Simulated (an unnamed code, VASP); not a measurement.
## GaAs4 in VASP and in the unnamed code

The input INCAR:

```
SYSTEM = GaAs4
ALGO     = Normal         ! electronic algorithm
EDIFF    = 1E-7           ! SCF threshold, eV
EDIFFG   = -0.04          ! ionic threshold
ENCUT    = 600            ! plane-wave cutoff, eV
GGA      = PE             ! functional
IBRION   = 2              ! ionic algorithm
ISIF     = 3              ! what is computed and relaxed
ISMEAR   = 0              ! smearing method
LASPH    = .True.         ! aspherical terms in the spheres
LCHARG   = .False.        ! write CHGCAR
LREAL    = .False.        ! projectors in reciprocal space
LWAVE    = .False.        ! write WAVECAR
NELM     = 80             ! most SCF steps
NSW      = 90             ! ionic steps
PREC     = Accurate       ! precision mode
SIGMA    = 0.1            ! smearing width, eV
```

KPOINTS

```
k-points
0
Gamma
  4 4 4
  0 0 0
```

File POSCAR:

```
GaAs4
1.0
    5.0940392200      0.0000000000      0.0000000000
    0.0000000000      5.0940392200      0.0000000000
    0.0000000000      0.0000000000      5.0940392200
Ga As
1 4
Direct
    0.5000000000      0.5000000000      0.5000000000
    0.5000000000      0.0000000000      0.0000000000
    0.0000000000      0.5000000000      0.0000000000
    0.0000000000      0.0000000000      0.5000000000
    0.0000000000      0.0000000000      0.0000000000
```

Input for the unnamed code:

```yaml
crystal:
  lattice:
    - [5.09403922, 0.0, 0.0]
    - [0.0, 5.09403922, 0.0]
    - [0.0, 0.0, 5.09403922]
  atoms:
    - { symbol: Ga, position: [0.5, 0.5, 0.5] }
    - { symbol: As, position: [0.5, 0.0, 0.0] }
    - { symbol: As, position: [0.0, 0.5, 0.0] }
    - { symbol: As, position: [0.0, 0.0, 0.5] }
    - { symbol: As, position: [0.0, 0.0, 0.0] }
basis:
  ecutwfc: 420
kpoints:
  mp_grid: { grid: [4, 4, 4] }
hamiltonian:
  xc: pbe
scf:
  occupations: { method: gaussian, width: 0.1 }
  lower_state_search: "off"
output:
  forces: true
  stress: true
  eigenvalues: true
relax:
  adjacent_minimum: "off"
  f_tol: 0.04
  max_steps: 70
  cell: { stress_tol: 0.4 }
```

Alike in both runs: task relaxation of cell and atoms; functional PBE; k mesh 4 × 4 × 4; occupations gaussian, width 0.1 eV; no spin polarisation.

```csv
,VASP,unnamed code
version,VASP 6.6.1,unnamed code
potentials or method,"VASP PAW PBE potentials, release 64 (Ga_d, As)","scalar-relativistic, plane waves, PAW"
plane-wave cutoff (eV),600,420
valence electrons in the cell,33,73
```

|  | VASP | unnamed code | unnamed code less VASP |
| --- | --- | --- | --- |
| gap on the k mesh at the Fermi level, each at its own relaxed structure (eV) | none | none | - |
| relaxed volume (Å³/atom) | 25.09 | 24.92 | -0.172 |
| relaxed length of the cell vector where the two differ most in proportion (Å) | 5.006 | 4.995 | -0.0115 |

A gap of «none» marks a metal or a gap that the smearing closes. VASP's potentials hold 33 valence electrons a cell and the unnamed code's 73, so a difference there can come from the potentials and not from the codes.

How long it took:

|  | VASP | unnamed code |
| --- | --- | --- |
| wall time | not given | 31 s |
| run on | 1 core | 1 thread |
| processor | AMD EPYC 9R45 (Zen 5) | Intel Xeon at 2.5 GHz (Skylake/Cascade Lake) |
| launch command | `mpirun -np 1 vasp_std > vasp.out` | `dft run input.yaml --threads 1 --pin off --max-ram 2560MiB --backend cpu --events-out ev --progress --plain --runs-dir out` |

Each time is that of a single run on a host shared with other jobs, which can slow it. The unnamed code's time covers its whole relaxation, of 4 steps. The unnamed code was a development build.
